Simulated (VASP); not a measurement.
Si30Ge (a cell with a defect), 31 atoms in the cell. The cell holds a defect, 31 atoms: a = 9.474 Å, b = 9.474 Å, c = 9.474 Å, α = 109.47°, β = 109.47°, γ = 109.47°. 

| Property | Result |
| --- | --- |
| Program | VASP 6.6.1 |
| Task | single point |
| Functional | PBE |
| Potentials or basis | VASP PAW PBE potentials, release 64 (Si, Ge_d) |
| Cutoff | 410 eV |
| k mesh | 1 × 1 × 1 |
| Occupations | fermi-dirac, width 0.01 eV |
| Spin | no spin polarisation |
| Dipole correction | no |
| Further INCAR settings | LREAL = Auto; ALGO = Normal; EDIFF = 1e-06; NBANDS = 88 |

Potentials or basis: VASP PAW PBE potentials, release 64 (Si, Ge_d).

Run with:

```console
$ cat potpaw_PBE.64/Si/POTCAR potpaw_PBE.64/Ge_d/POTCAR > POTCAR
$ mpirun -np 1 vasp_gam > vasp.out
```

Hardware: 1 thread of Intel Xeon 8481C, with other jobs on the host.

**Question.** Estimate the wall time of this run.

**Answer.** Run time: 110 s on 1 thread of Intel Xeon 8481C (shared host), peak memory 0.5 GiB. Counts: scf iterations 15, k points 1.
